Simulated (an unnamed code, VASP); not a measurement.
**LiSb2P2: VASP beside the unnamed code**

INCAR

```
SYSTEM = LiSb2P2
PREC     = Accurate       ! precision mode
ENCUT    = 600            ! plane-wave cutoff, eV
EDIFF    = 1E-6           ! SCF threshold, eV
ISMEAR   = 0              ! smearing method
SIGMA    = 0.1            ! smearing width, eV
LREAL    = .FALSE.        ! projectors in reciprocal space
LASPH    = .TRUE.         ! aspherical terms in the spheres
NELM     = 100            ! most SCF steps
ALGO     = Normal         ! electronic algorithm
ISIF     = 3              ! what is computed and relaxed
LWAVE    = .FALSE.        ! write WAVECAR
LCHARG   = .FALSE.        ! write CHGCAR
GGA      = PE             ! functional
IBRION   = 2              ! ionic algorithm
NSW      = 90             ! ionic steps
EDIFFG   = -0.04          ! ionic threshold
```

File KPOINTS:

```
Automatic mesh
0
G
  6 6 2
  0 0 0
```

The input POSCAR:

```
LiSb2P2
1.0
    4.4221340300      0.0000000000      0.0000000000
   -2.2110670100      3.8296804100      0.0000000000
    0.0000000000      0.0000000000      7.5998743200
Li Sb P
1 2 2
Direct
    0.0000000000      0.0000000000      0.0000000000
    0.3333333300      0.6666666700      0.2621699900
    0.6666666700      0.3333333300      0.7378300100
    0.3333333300      0.6666666700      0.6293000000
    0.6666666700      0.3333333300      0.3707000000
```

Input for the unnamed code:

```yaml
crystal:
  lattice:
    - [4.42213403, 0.0, 0.0]
    - [-2.21106701, 3.82968041, 0.0]
    - [0.0, 0.0, 7.59987432]
  atoms:
    - { symbol: Li, position: [0.0, 0.0, 0.0] }
    - { symbol: Sb, position: [0.33333333, 0.66666667, 0.26216999] }
    - { symbol: Sb, position: [0.66666667, 0.33333333, 0.73783001] }
    - { symbol: P, position: [0.33333333, 0.66666667, 0.6293] }
    - { symbol: P, position: [0.66666667, 0.33333333, 0.3707] }
basis:
  ecutwfc: 420
kpoints:
  mp_grid: { grid: [6, 6, 2] }
hamiltonian:
  xc: pbe
scf:
  occupations: { method: gaussian, width: 0.1 }
  lower_state_search: "off"
output:
  forces: true
  stress: true
  eigenvalues: true
relax:
  adjacent_minimum: "off"
  f_tol: 0.04
  max_steps: 70
  cell: { stress_tol: 0.4 }
```

Change from the starting cell: species swapped into the CaAl2Ge2 type (P-3m1, No. 164).

Alike in both runs: task relaxation of cell and atoms; functional PBE; k mesh 6 × 6 × 2; occupations gaussian, width 0.1 eV; no spin polarisation.

```csv
,VASP,unnamed code
version,VASP 6.6.1,unnamed code
potentials or method,"VASP PAW PBE potentials, release 64 (Li_sv, Sb, P)","scalar-relativistic, plane waves, PAW"
plane-wave cutoff (eV),600,420
valence electrons in the cell,23,43
```

```tsv
	VASP	unnamed code	unnamed code less VASP
gap on the k mesh at the Fermi level, each at its own relaxed structure (eV)	none	none	-
relaxed volume (Å³/atom)	24.20	24.19	-0.008
relaxed length of the cell vector where the two differ most in proportion (Å)	6.262	6.268	+0.0068
```

A gap of «none» marks a metal or a gap that the smearing closes. VASP's potentials hold 23 valence electrons a cell and the unnamed code's 43, so a difference there can come from the potentials and not from the codes.

The k mesh is coarse, so the values compare programs but aren't converged. Spin-orbit coupling is off throughout. Noted on VASP's run: the cutoff is under 1.25 times that of the potentials, so the pressure is a little rough.

How long it took:

- unnamed code: 43 s of wall time on 1 thread of an Arm Neoverse V1, started by `dft run input.yaml --threads 1 --pin off --max-ram 2048MiB --backend cpu --events-out ev --progress --plain --runs-dir out`.

Each time is that of a single run on a shared host, so it is rough. The unnamed code's time covers its whole relaxation, of 9 steps. The unnamed code was a development build.
